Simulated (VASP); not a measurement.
Input of a VASP 6.6.1 run:

Contents of INCAR:

```
SYSTEM = IClF
ALGO = Normal ; EDIFF = 1E-6
ENCUT = 600 ; GGA = PE
GGA_COMPAT = .False. ; ISIF = 2
ISMEAR = -5 ; LASPH = .True.
LCHARG = .False. ; LREAL = .False.
LWAVE = .False. ; NBANDS = 30
NELM = 120 ; PREC = Accurate
SIGMA = 0.1
```

KPOINTS

```
k-points
0
Gamma
  5 5 2
  0 0 0
```

The input POSCAR:

```
IClF
1.0
    4.0737190000      0.0000000000      0.0000000000
    0.0000000000      3.6330450000      0.0000000000
    0.0000000000      0.0000000000      8.7018030000
I F Cl
2 2 2
Direct
    0.0000000000      0.5000000000      0.1130000000
    0.5000000000      0.0000000000      0.8870000000
    0.0000000000      0.0000000000      0.9800000000
    0.5000000000      0.5000000000      0.0200000000
    0.0000000000      0.0000000000      0.3360000000
    0.5000000000      0.5000000000      0.6640000000
```

Potentials or basis: VASP PAW PBE potentials, release 64 (I, F, Cl).

Launch:

```bash
$ cat potpaw_PBE.64/I/POTCAR potpaw_PBE.64/F/POTCAR potpaw_PBE.64/Cl/POTCAR > POTCAR
$ mpirun -np 1 vasp_std > vasp.out
```

Problem. Estimate the band gap on the k mesh.

Solution. Zero (bands 21 and 22 overlap by 0.62 eV).

Problem. What does it give for the largest force?

Solution. 6.696 eV/Å.

Stress tensor (GPa, compression positive):
```
46.68  0.00  0.00
 0.00 37.13  0.00
 0.00  0.00 22.55
```

Caveat: the k points lie up to 0.36 Å⁻¹ apart, too coarse for converged energies and pressures of a metal; spin-orbit coupling is left out, which moves the levels of the heavy elements; this functional lacks dispersion, which binds layers or chains, so the pressure and a relaxed spacing across them are unreliable; forces of over 1 eV/Å act on the atoms, so gaps and moduli don't describe the material at rest; tetrahedron occupations give inexact forces and stress in metals.

Run time: the PBE single point behind this (6 atoms in its input) took 83 s of wall time on one MPI rank of Intel Xeon 8481C. The host was shared with other jobs, which can slow a run.
